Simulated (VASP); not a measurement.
# PbF2 (Fm-3m) in VASP: notebook

The runs below take PbF2 through single point, relaxation of cell and atoms, with PBEsol.

Program: VASP 6.6.1. These are calculated values, not measurements. Logs are shortened: lines on timing, memory, paths and dates and some standing lists are left out, and cuts for length are marked.

**1. The cell of the first run**

The structure is cubic, space group Fm-3m (No. 225). Conventional cell: a = 5.899 Å, b = 5.899 Å, c = 5.899 Å, α = 90.00°, β = 90.00°, γ = 90.00°. Pb (site symmetry m-3m) has 8 F at 2.55 Å within 3.4 Å. Within 3.4 Å of F (site symmetry -43m) lie 4 Pb at 2.55 Å and 6 F at 2.95 Å.

**2. Single point, PBEsol**

The input, INCAR:

```
ALGO = Normal
EDIFF = 1E-6
ENCUT = 520
GGA = PS
ISIF = 2
ISMEAR = -1
LASPH = T
LCHARG = F
LREAL = F
LWAVE = F
NBANDS = 21
NELM = 100
PREC = Accurate
SIGMA = 0.05
```

The input, KPOINTS:

```
k-points
0
Gamma
  12 12 12
```

The input, POSCAR:

```
PbF2
1.0
    0.0000000000      2.9493366667      2.9493366667
    2.9493366667      0.0000000000      2.9493366667
    2.9493366667      2.9493366667      0.0000000000
Pb F
1 2
Direct
    0.0000000000      0.0000000000      0.0000000000
    0.2500000000      0.2500000000      0.2500000000
    0.7500000000      0.7500000000      0.7500000000
```

Potentials or basis: VASP PAW PBE potentials, release 64 (Pb_d, F).

The run is started by

```sh
> cat potpaw_PBE.64/Pb_d/POTCAR potpaw_PBE.64/F/POTCAR > POTCAR
> mpirun -np 1 vasp_std > vasp.out
```

OUTCAR:

```text
EDIFF = 1E-6
   ENCUT = 520
   GGA = PS
   ISIF = 2
   ISMEAR = -1
   LASPH = T
   LREAL = F
   NELM = 100
   PREC = Accurate

 ion  position               nearest neighbor table
   1  0.000  0.000  0.000-   3 2.55   3 2.55   3 2.55   2 2.55   3 2.55   2 2.55   2 2.55   2 2.55

   2  0.250  0.250  0.250-   1 2.55   1 2.55   1 2.55   1 2.55
   3  0.750  0.750  0.750-   1 2.55   1 2.55   1 2.55   1 2.55

  LATTYP: Found a face centered cubic cell.
 ALAT       =     5.8986733334

  Lattice vectors:

 A1 = (   0.0000000000,   2.9493366667,   2.9493366667)
 A2 = (   2.9493366667,   0.0000000000,   2.9493366667)
 A3 = (   2.9493366667,   2.9493366667,   0.0000000000)

Analysis of symmetry for initial positions (statically):
=====================================================================
 Subroutine PRICEL returns:
 Original cell was already a primitive cell.

 Routine SETGRP: Setting up the symmetry group for a
 face centered cubic supercell.

 Subroutine GETGRP returns: Found 48 space group operations
 (whereof 48 operations were pure point group operations)
 out of a pool of 48 trial point group operations.

The static configuration has the point symmetry O_h .

Analysis of symmetry for dynamics (positions and initial velocities):
=====================================================================
 Subroutine PRICEL returns:
 Original cell was already a primitive cell.

 Routine SETGRP: Setting up the symmetry group for a
 face centered cubic supercell.

 Subroutine GETGRP returns: Found 48 space group operations
 (whereof 48 operations were pure point group operations)
 out of a pool of 48 trial point group operations.

The dynamic configuration has the point symmetry O_h .

 Subroutine INISYM returns: Found 48 space group operations
 (whereof 48 operations are pure point group operations),
 and found     1 'primitive' translations

----------------------------------------------------------------------------------------

                                     Primitive cell

  volume of cell :      51.3101

[... 81 lines left out ...]
   PREC   = accura    normal or accurate (medium, high low for compatibility)
   ISTART =      0    job   : 0-new  1-cont  2-samecut
   ICHARG =      2    charge: 1-file 2-atom 10-const
   ISPIN  =      1    spin polarized calculation?
   LNONCOLLINEAR =      F non collinear calculations
   LSORBIT =      F    spin-orbit coupling
   LASPH  =      T    aspherical Exc in radial PAW
   ENCUT  =  520.0 eV  38.22 Ry    6.18 a.u.   7.76  7.76  7.76*2*pi/ulx,y,z
   NELM   =    100;   NELMIN=  2; NELMDL= -5     # of ELM steps
   EDIFF  = 0.1E-05   stopping-criterion for ELM
   LREAL  =      F    real-space projection
   EDIFFG = 0.1E-04   stopping-criterion for IOM
   NSW    =      0    number of steps for IOM
   IBRION =     -1    ionic relax: 0-MD 1-quasi-New 2-CG
   NFREE  =      0    steps in history (QN), initial steepest desc. (CG)
   ISIF   =      2    stress and relaxation
   ISYM   =      2    0-nonsym 1-usesym 2-fastsym
   POTIM  = 0.5000    time-step for ionic-motion
   TEBEG  =    0.0;   TEEND  =   0.0 temperature during run
   PSTRESS=    0.0 pullay stress
   NELECT =      28.0000    total number of electrons
   NUPDOWN=      -1.0000    fix difference up-down
   EMIN   =  10.00;   EMAX   =-10.00  energy-range for DOS
   EFERMI =   0.00;   METHOD = LEGACY
   ISMEAR =    -1;   SIGMA  =   0.05  broadening in eV -4-tet -1-fermi 0-gaus
   EFERMI_NEDOS =   21; number of points for ismear=-14 and -15
   IALGO  =     38    algorithm
   IMIX   =      4    mixing-type and parameters
     AMIX     =   0.40;   BMIX     =  1.00
     AMIX_MAG =   1.60;   BMIX_MAG =  1.00
  volume/ion in A,a.u.               =      17.10       115.42
  Fermi-wavevector in a.u.,A,eV,Ry     =   1.337806  2.528087 24.350688  1.789725
  Thomas-Fermi vector in A             =   2.466326
   LORBIT       =      0    0 simple, 1 ext, 2 COOP (PROOUT), +10 PAW based schemes
   GGA     = PS    functional components
   LHFCALC =     F    Hartree Fock is set to
   AEXX    =    0.0000 exact exchange contribution
   IVDW    =     0    specifies the selected vdW correction
   LEPSILON=     F    determine dielectric tensor
   LRPA    =     F    only Hartree local field effects (RPA)
 non-spin polarized calculation
  energy-cutoff  :      520.00
  volume of cell :       51.31
 maximum number of plane-waves:      1411
   NGX = 15   NGY = 15   NGZ = 15

 number of electron      27.9999997 magnetization

 Free energy of the ion-electron system (eV)
  ---------------------------------------------------
  ext. energy  EPLUGINS =         0.00000000
  ---------------------------------------------------
  free energy    TOTEN  =       -14.93651649 eV

  energy without entropy =      -14.93651649  energy(sigma->0) =      -14.93651649

 E-fermi :   3.0614     XC(G=0):  -9.7347

 val. band max:        1.9172617135   @ k =  -0.2500   0.5000   0.2500
 cond. band min:       6.2174018708   @ k =   0.5000   0.5000   0.0000
 fundamental gap:      4.3001401573
 Fermi energy:         3.0613651664

 k-point     1 :       0.0000    0.0000    0.0000
  band No.  band energies     occupation
      1     -19.1808      2.00000
      2     -18.5127      2.00000
      3     -12.4661      2.00000
      4     -12.4661      2.00000
      5     -12.4661      2.00000
      6     -12.3955      2.00000
[... 565 lines left out ...]
     20      17.0070      0.00000
     21      18.0093      0.00000

 [... further k-points ...]

------------------------ aborting loop because EDIFF is reached ----------------------------------------

  FORCE on cell =-STRESS in cart. coord.  units (eV):
  Direction    XX          YY          ZZ          XY          YZ          ZX
  --------------------------------------------------------------------------------------
  -------------------------------------------------------------------------------------
  Total       -0.0721874     -0.0721874     -0.0721874      0.0000000      0.0000000      0.0000000
  in kB       -2.2540773     -2.2540773     -2.2540773      0.0000000      0.0000000      0.0000000
  external PRESSURE =      -2.2540773 kB  Pullay stress =       0.0000000 kB

 VOLUME and BASIS-vectors are now :
 -----------------------------------------------------------------------------
  energy-cutoff  :      520.00
  volume of cell :       51.31
      direct lattice vectors                 reciprocal lattice vectors
     0.000000000  2.949336667  2.949336667    -0.169529646  0.169529646  0.169529646
     2.949336667  0.000000000  2.949336667     0.169529646 -0.169529646  0.169529646
     2.949336667  2.949336667  0.000000000     0.169529646  0.169529646 -0.169529646

 POSITION                                       TOTAL-FORCE (eV/Angst)
 -----------------------------------------------------------------------------------
      0.00000      0.00000      0.00000         0.000000      0.000000      0.000000
      1.47467      1.47467      1.47467         0.000000      0.000000      0.000000
      4.42401      4.42401      4.42401        -0.000000     -0.000000     -0.000000
 -----------------------------------------------------------------------------------
    total drift:                                0.000000     -0.000000      0.000000

  FREE ENERGIE OF THE ION-ELECTRON SYSTEM (eV)
  ---------------------------------------------------
  free  energy   TOTEN  =       -14.9365164927 eV

  energy  without entropy=      -14.9365164926  energy(sigma->0) =      -14.93651649
```

OSZICAR:

```text
N       E                     dE             d eps       ncg     rms          rms(c)
DAV:   1     0.299170576729E+03    0.29917E+03   -0.14618E+04  3052   0.154E+03
DAV:   2     0.105695638115E+02   -0.28860E+03   -0.27118E+03  3191   0.427E+02
DAV:   3    -0.157868620462E+02   -0.26356E+02   -0.26035E+02  3585   0.138E+02
DAV:   4    -0.165201657059E+02   -0.73330E+00   -0.73277E+00  3491   0.242E+01
DAV:   5    -0.165448516932E+02   -0.24686E-01   -0.24684E-01  3915   0.460E+00    0.714E+00
DAV:   6    -0.149606612573E+02    0.15842E+01   -0.71752E+00  4048   0.215E+01    0.259E+00
DAV:   7    -0.149463226344E+02    0.14339E-01   -0.37944E-01  3249   0.379E+00    0.150E+00
DAV:   8    -0.149381430748E+02    0.81796E-02   -0.93253E-02  3274   0.329E+00    0.516E-01
DAV:   9    -0.149352144855E+02    0.29286E-02   -0.18014E-02  4046   0.987E-01    0.979E-02
DAV:  10    -0.149365052638E+02   -0.12908E-02   -0.18560E-03  3069   0.385E-01    0.330E-02
DAV:  11    -0.149364983869E+02    0.68769E-05   -0.12119E-04  3573   0.110E-01    0.129E-02
DAV:  12    -0.149365183648E+02   -0.19978E-04   -0.60679E-05  3210   0.699E-02    0.122E-02
DAV:  13    -0.149365164336E+02    0.19313E-05   -0.20081E-05  3640   0.435E-02    0.241E-03
DAV:  14    -0.149365164927E+02   -0.59136E-07   -0.11164E-06  2797   0.720E-03
   1 F= -.14936516E+02 E0= -.14936516E+02  d E =-.466265E-10
```

Wall time 31 s (1 thread of Intel Xeon 6975P-C (Granite Rapids), shared host); peak memory 0.22 GiB.

Results:

```yaml
Free_energy: -14.9365 eV
Pressure: -0.2 GPa
Band_gap_on_the_k_mesh: 4.30 eV (least direct gap 4.45 eV)
```

Caveat: the PAW data sets were made with another functional, which shifts forces and pressure a little; spin-orbit coupling is left out, which moves the levels of the heavy elements. A k mesh can miss the band edges.

**3. Relaxation of cell and atoms, PBEsol**

This run uses another cell than the first one, of 17.35 Å³/atom.

The input, INCAR:

```
SYSTEM = PbF2
PREC = Accurate ; ENCUT = 600
EDIFF = 1E-6 ; ISMEAR = -1
SIGMA = 0.05 ; LREAL = .False.
LASPH = .True. ; NELM = 80
ALGO = Normal ; ISIF = 3
LWAVE = .False. ; LCHARG = .False.
GGA = PS ; IBRION = 2
NSW = 100 ; EDIFFG = -0.002
```

The input, KPOINTS:

```
Automatic mesh
0
Gamma
  12 12 12
  0 0 0
```

The input, POSCAR:

```
PbF2
1.0
    0.0000000000      2.9636600000      2.9636600000
    2.9636600000      0.0000000000      2.9636600000
    2.9636600000      2.9636600000      0.0000000000
Pb F
1 2
Direct
    0.0000000000      0.0000000000      0.0000000000
    0.2500000000      0.2500000000      0.2500000000
    0.7500000000      0.7500000000      0.7500000000
```

Potentials or basis: VASP PAW PBE potentials, release 64 (Pb_d, F).

The run is started by

```sh
> cat potpaw_PBE.64/Pb_d/POTCAR potpaw_PBE.64/F/POTCAR > POTCAR
> mpirun -np 1 vasp_std > vasp.out
```

It took 2.3 min on 1 thread of Intel Xeon 6975P-C (Granite Rapids), shared host; peak memory 0.24 GiB.

Results (log left out):

```yaml
Free_energy: -14.9417 eV
Relaxed_volume: 17.05 Å³/atom
Relaxed_cell: a = 4.167 Å, b = 4.167 Å, c = 4.167 Å, α = 60.00°, β = 60.00°, γ = 60.00°
Space_group_after_relaxing_to_0.1_Å: Fm-3m (No. 225)
Energy_gained_by_relaxing: 1.3 meV/atom
Ionic_steps: 3
Pressure_after_relaxing: 0.0 GPa
Band_gap_on_the_k_mesh: 4.30 eV (least direct gap 4.45 eV)
```

Step by step:
```csv
step,energy change (eV),largest force (eV/Å),pressure (GPa),volume (Å³)
1,0.0000,0.0000,-1.30,52.06
2,-0.0037,0.0000,0.20,51.01
3,-0.0038,0.0000,0.00,51.15
```

Final structure:
```
CELL_PARAMETERS angstrom
0.00000 2.94620 2.94620
2.94620 0.00000 2.94620
2.94620 2.94620 0.00000
ATOMIC_POSITIONS crystal
Pb 0.00000 0.00000 0.00000
F 0.25000 0.25000 0.25000
F 0.75000 0.75000 0.75000
```

Levels at points of the mesh, in eV from the valence-band top:
| k point | band 11 | band 12 | band 13 | band 14 | band 15 | band 16 | band 17 | band 18 |
| --- | --- | --- | --- | --- | --- | --- | --- | --- |
| (0.00, 0.00, 0.00) | -2.60 | -2.09 | -2.09 | -2.09 | 6.69 | 6.69 | 6.69 | 10.55 |
| (0.50, 0.00, 0.00) | -2.83 | -2.26 | -2.26 | -0.04 | 4.93 | 7.64 | 7.64 | 13.11 |
| (0.50, 0.50, 0.00) | -1.65 | -1.64 | -1.64 | -0.15 | 4.30 | 7.89 | 7.89 | 8.78 |

Caveat: the PAW data sets were made with another functional, which shifts forces and pressure a little; spin-orbit coupling is left out, which moves the levels of the heavy elements.
